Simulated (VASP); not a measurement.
# ScAs5 (P6/mmm) in VASP: notebook, part 2 of 2

VASP 6.6.1. Earlier steps stand in the parts before.

## 3. Single point, PBE

This run uses another cell than the first one, of 21.15 Å³/atom.

Contents of INCAR:

```
ALGO = Normal ; EDIFF = 1E-7
ENCUT = 520 ; GGA = PE
ISIF = 2 ; ISMEAR = 0
LASPH = True ; LCHARG = False
LREAL = False ; LWAVE = False
NBANDS = 27 ; NELM = 100
PREC = Accurate ; SIGMA = 0.1
```

Contents of KPOINTS:

```
k-points
0
Gamma
  12 12 8
```

Contents of POSCAR:

```
ScAs5
1.0
    5.3570423063      0.0000000000      0.0000000000
   -2.6785211532      4.6393347264      0.0000000000
    0.0000000000      0.0000000000      5.1070882463
Sc As
1 5
Direct
    0.0000000000      0.0000000000      0.0000000000
    0.0000000000      0.5000000000      0.5000000000
    0.3333333333      0.6666666667      0.0000000000
    0.6666666667      0.3333333333      0.0000000000
    0.5000000000      0.0000000000      0.5000000000
    0.5000000000      0.5000000000      0.5000000000
```

Potentials or basis: VASP PAW PBE potentials, release 64 (Sc_sv, As).

Command:

```bash
$ cat potpaw_PBE.64/Sc_sv/POTCAR potpaw_PBE.64/As/POTCAR > POTCAR
$ mpirun -np 1 vasp_std > vasp.out
```

OUTCAR:

```text
EDIFF = 1E-7
   ENCUT = 520
   GGA = PE
   ISIF = 2
   ISMEAR = 0
   LASPH = True
   LREAL = False
   NELM = 100
   PREC = Accurate

 ion  position               nearest neighbor table
   1  0.000  0.000  0.000-   3 3.09   4 3.09   4 3.09   3 3.09   4 3.09   3 3.09
   2  0.000  0.500  0.500-   5 2.68   5 2.68   6 2.68   6 2.68
   3  0.333  0.667  0.000-   1 3.09   1 3.09   1 3.09
   4  0.667  0.333  0.000-   1 3.09   1 3.09   1 3.09
   5  0.500  0.000  0.500-   2 2.68   2 2.68   6 2.68   6 2.68
   6  0.500  0.500  0.500-   2 2.68   2 2.68   5 2.68   5 2.68

  LATTYP: Found a hexagonal cell.
 ALAT       =     5.3570423063
 C/A-ratio  =     0.9533410330

  Lattice vectors:

 A1 = (   5.3570423063,   0.0000000000,   0.0000000000)
 A2 = (  -2.6785211532,   4.6393347264,   0.0000000000)
 A3 = (   0.0000000000,   0.0000000000,   5.1070882463)

Analysis of symmetry for initial positions (statically):
=====================================================================
 Subroutine PRICEL returns:
 Original cell was already a primitive cell.

 Routine SETGRP: Setting up the symmetry group for a
 hexagonal supercell.

 Subroutine GETGRP returns: Found 24 space group operations
 (whereof 24 operations were pure point group operations)
 out of a pool of 24 trial point group operations.

The static configuration has the point symmetry D_6h.

Analysis of symmetry for dynamics (positions and initial velocities):
=====================================================================
 Subroutine PRICEL returns:
 Original cell was already a primitive cell.

 Routine SETGRP: Setting up the symmetry group for a
 hexagonal supercell.

 Subroutine GETGRP returns: Found 24 space group operations
 (whereof 24 operations were pure point group operations)
 out of a pool of 24 trial point group operations.

The dynamic configuration has the point symmetry D_6h.

[... 128 lines left out ...]
  Fermi-wavevector in a.u.,A,eV,Ry     =   1.075617  2.032621 15.741284  1.156952
  Thomas-Fermi vector in A             =   2.211478
   LORBIT       =      0    0 simple, 1 ext, 2 COOP (PROOUT), +10 PAW based schemes
   GGA     = PE    functional components
   LHFCALC =     F    Hartree Fock is set to
   AEXX    =    0.0000 exact exchange contribution
   IVDW    =     0    specifies the selected vdW correction
   LEPSILON=     F    determine dielectric tensor
   LRPA    =     F    only Hartree local field effects (RPA)
 non-spin polarized calculation
 Gauss-broadening in eV      SIGMA  =   0.10
  energy-cutoff  :      520.00
  volume of cell :      126.93
 maximum number of plane-waves:      3450
 NGX is ok and might be reduce to    40

 number of electron      35.9999999 magnetization

 Free energy of the ion-electron system (eV)
  ---------------------------------------------------
  ext. energy  EPLUGINS =         0.00000000
  ---------------------------------------------------
  free energy    TOTEN  =       -28.45943598 eV

  energy without entropy =      -28.44044039  energy(sigma->0) =      -28.44993819

 E-fermi :   5.6206     XC(G=0): -10.1926

 val. band max:        5.6201857625   @ k =   0.2500   0.1667   0.2500
 cond. band min:       5.6210406262   @ k =   0.4167   0.0833   0.5000
 fundamental gap:      0.0008548637
 Fermi energy:         5.6206462348

 k-point     1 :       0.0000    0.0000    0.0000
  band No.  band energies     occupation
      1     -45.0334      2.00000
      2     -23.8382      2.00000
      3     -23.5264      2.00000
      4     -23.5264      2.00000
      5      -9.2022      2.00000
      6      -4.8639      2.00000
[... 709 lines left out ...]
     26       8.0970      0.00000
     27       9.0172      0.00000

 [... further k-points ...]

------------------------ aborting loop because EDIFF is reached ----------------------------------------

  FORCE on cell =-STRESS in cart. coord.  units (eV):
  Direction    XX          YY          ZZ          XY          YZ          ZX
  --------------------------------------------------------------------------------------
  -------------------------------------------------------------------------------------
  Total        0.1455947      0.1455947      0.0655668     -0.0000000      0.0000000      0.0000000
  in kB        1.8378156      1.8378156      0.8276375     -0.0000000      0.0000000      0.0000000
  external PRESSURE =       1.5010896 kB  Pullay stress =       0.0000000 kB

 VOLUME and BASIS-vectors are now :
 -----------------------------------------------------------------------------
  energy-cutoff  :      520.00
  volume of cell :      126.93
      direct lattice vectors                 reciprocal lattice vectors
     5.357042306  0.000000000  0.000000000     0.186670170  0.107774073  0.000000000
    -2.678521153  4.639334726  0.000000000     0.000000000  0.215548146  0.000000000
     0.000000000  0.000000000  5.107088246     0.000000000  0.000000000  0.195806290

 POSITION                                       TOTAL-FORCE (eV/Angst)
 -----------------------------------------------------------------------------------
      0.00000      0.00000      0.00000        -0.000000      0.000000      0.000000
     -1.33926      2.31967      2.55354        -0.000000      0.000000      0.000000
     -0.00000      3.09289      0.00000         0.000000      0.000000      0.000000
      2.67852      1.54644      0.00000        -0.000000      0.000000     -0.000000
      2.67852      0.00000      2.55354        -0.000000      0.000000      0.000000
      1.33926      2.31967      2.55354        -0.000000      0.000000      0.000000
 -----------------------------------------------------------------------------------
    total drift:                                0.000000     -0.000000      0.000000

  FREE ENERGIE OF THE ION-ELECTRON SYSTEM (eV)
  ---------------------------------------------------
  free  energy   TOTEN  =       -28.4594359840 eV

  energy  without entropy=      -28.4404403912  energy(sigma->0) =      -28.44993819
```

Run time: 6.9 min. Hardware: 1 thread of Intel Xeon Platinum 8259CL at 2.50GHz (Skylake/Cascade Lake), shared host; peak memory 0.44 GiB.

Results:

```yaml
Free_energy: -28.4594 eV
Pressure: 0.2 GPa
Band_gap_on_the_k_mesh: zero (bands 18 and 19 overlap by 1.29 eV)
```

Stress tensor (GPa, compression positive):
```
0.18 0.00 0.00
0.00 0.18 0.00
0.00 0.00 0.08
```

Levels at points of the mesh, in eV from the Fermi level:
```
           k point  band 16  band 17  band 18  band 19  band 20  band 21
(0.00, 0.00, 0.00)    -1.47    -0.73    -0.73    -0.17     0.46     0.46
(0.50, 0.00, 0.00)    -1.63    -1.37    -1.12    -0.76     0.86     1.26
(0.00, 0.00, 0.50)    -0.95    -0.95    -0.90     1.42     1.42     1.49
(0.50, 0.00, 0.50)    -0.98    -0.68    -0.53    -0.21     0.02     0.74
```

## 4. Single point, PBE

This run uses another cell than the first one, of 21.15 Å³/atom.

Contents of INCAR:

```
SYSTEM = ScAs5
PREC = Accurate
ENCUT = 520
EDIFF = 1E-6
ISMEAR = 0
SIGMA = 0.1
LREAL = .False.
LASPH = .True.
NELM = 100
ALGO = Normal
ISIF = 2
LWAVE = .False.
LCHARG = .False.
GGA = PE
NBANDS = 27
```

Contents of KPOINTS:

```
regular mesh
0
Gamma
  12 12 8
  0 0 0
```

POSCAR is that of step 3.

Command:

```bash
$ cat potpaw_PBE.64/Sc_sv/POTCAR potpaw_PBE.64/As/POTCAR > POTCAR
$ mpirun -np 1 vasp_std > vasp.out
```

Wall time 5.8 min (1 thread of Intel Xeon Platinum 8259CL at 2.50GHz (Skylake/Cascade Lake), shared host); peak memory 0.43 GiB.

The run converged. Its results:

```yaml
Free_energy: -28.4594 eV
Pressure: 0.2 GPa
Band_gap_on_the_k_mesh: zero (bands 18 and 19 overlap by 1.29 eV)
```

Stress tensor (GPa, compression positive):
```
0.19 0.00 0.00
0.00 0.19 0.00
0.00 0.00 0.09
```

Levels at points of the mesh, in eV from the Fermi level:
| k point | band 16 | band 17 | band 18 | band 19 | band 20 | band 21 |
| --- | --- | --- | --- | --- | --- | --- |
| (0.00, 0.00, 0.00) | -1.47 | -0.73 | -0.73 | -0.17 | 0.46 | 0.46 |
| (0.50, 0.00, 0.00) | -1.63 | -1.37 | -1.12 | -0.76 | 0.86 | 1.26 |
| (0.00, 0.00, 0.50) | -0.95 | -0.95 | -0.90 | 1.42 | 1.42 | 1.49 |
| (0.50, 0.00, 0.50) | -0.98 | -0.68 | -0.53 | -0.21 | 0.02 | 0.74 |

## 5. Single point, PBE, collinear spin

Contents of INCAR:

```
  ALGO = Normal
  EDIFF = 1E-6
  ENCUT = 520
  GGA = PE
  ISIF = 2
  ISMEAR = 0
  ISPIN = 2
  LASPH = T
  LCHARG = F
  LMAXMIX = 4
  LORBIT = 11
  LREAL = F
  LWAVE = F
  MAGMOM = 1 0 0 0 0 0
  NBANDS = 31
  NELM = 150
  PREC = Accurate
  SIGMA = 0.1
```

Contents of KPOINTS:

```
k-points
0
Gamma
  6 6 4
```

Contents of POSCAR:

```
ScAs5
1.0
    5.7464482000      0.0000000000      0.0000000000
   -2.8732241000      4.9765701200      0.0000000000
    0.0000000000      0.0000000000      4.6703653800
Sc As
1 5
Direct
    0.0000000000      0.0000000000      0.0000000000
    0.0000000000      0.5000000000      0.5000000000
    0.3333333300      0.6666666700      0.0000000000
    0.6666666700      0.3333333300      0.0000000000
    0.5000000000      0.0000000000      0.5000000000
    0.5000000000      0.5000000000      0.5000000000
```

Command:

```bash
$ cat potpaw_PBE.64/Sc_sv/POTCAR potpaw_PBE.64/As/POTCAR > POTCAR
$ mpirun -np 1 vasp_std > vasp.out
```

Run time: 3.7 min. Hardware: 1 thread of Intel Xeon Platinum 8259CL at 2.50GHz (Skylake/Cascade Lake), shared host; peak memory 0.4 GiB.

Results (log left out):

```yaml
Free_energy: -28.1121 eV
Pressure: -3.5 GPa
Band_gap_on_the_k_mesh: zero (filled and empty bands overlap)
Net_moment: 0.00 μB per cell
Valence_electrons_inside_the_program's_atomic_spheres: Sc 9.09; As 2.63, 2.65 (each value once)
```

Stress tensor (GPa, compression positive):
```
-4.50  0.00  0.00
 0.00 -4.50  0.00
 0.00  0.00 -1.39
```

Levels at points of the mesh, in eV from the Fermi level:
Spin up:
```csv
k point,band 14,band 15,band 16,band 17,band 18,band 19,band 20,band 21,band 22,band 23
"(0.00, 0.00, 0.00)",-2.04,-2.04,-1.75,-0.94,-0.94,-0.62,0.53,0.53,0.92,0.92
"(0.50, 0.00, 0.00)",-2.33,-2.28,-2.04,-1.34,-1.07,-1.02,0.82,1.03,1.14,1.15
"(0.00, 0.00, 0.50)",-3.94,-1.25,-1.25,-0.23,0.31,1.08,1.29,1.29,1.41,1.41
"(0.50, 0.00, 0.50)",-1.83,-1.57,-1.50,-0.95,-0.75,0.43,0.63,0.97,1.56,1.81
```
Spin down:
| k point | band 16 | band 17 | band 18 | band 19 | band 20 | band 21 |
| --- | --- | --- | --- | --- | --- | --- |
| (0.00, 0.00, 0.00) | -1.75 | -0.94 | -0.94 | -0.62 | 0.53 | 0.53 |
| (0.50, 0.00, 0.00) | -2.04 | -1.34 | -1.07 | -1.02 | 0.82 | 1.03 |
| (0.00, 0.00, 0.50) | -1.25 | -0.23 | 0.31 | 1.08 | 1.29 | 1.29 |
| (0.50, 0.00, 0.50) | -1.50 | -0.95 | -0.75 | 0.43 | 0.63 | 0.97 |

Caveat: the cell stands under tension.

## 6. The runs side by side

```csv
spin,cell,k mesh,gap on the mesh (eV),pressure (GPa)
off,"a = 5.746, b = 5.746, c = 4.670 Å, angles 90.0, 90.0, 120.0°, 6 atoms",6 × 6 × 4,none,-3.5
off,"a = 5.357, b = 5.357, c = 5.107 Å, angles 90.0, 90.0, 120.0°, 6 atoms",12 × 12 × 8,none,0.2
collinear,"a = 5.746, b = 5.746, c = 4.670 Å, angles 90.0, 90.0, 120.0°, 6 atoms",6 × 6 × 4,none,-3.5
```

Alike in all rows: task single point; level PBE; potentials or basis VASP PAW PBE potentials, release 64 (Sc_sv, As); cutoff (eV) 520; smearing gaussian 0.1 eV.

Caveats: the cell stands under tension (at least some runs).

Absolute energies hang on the potentials; compare differences alone.

The gap in the log of VASP goes by the Fermi energy; the results here count the filled bands.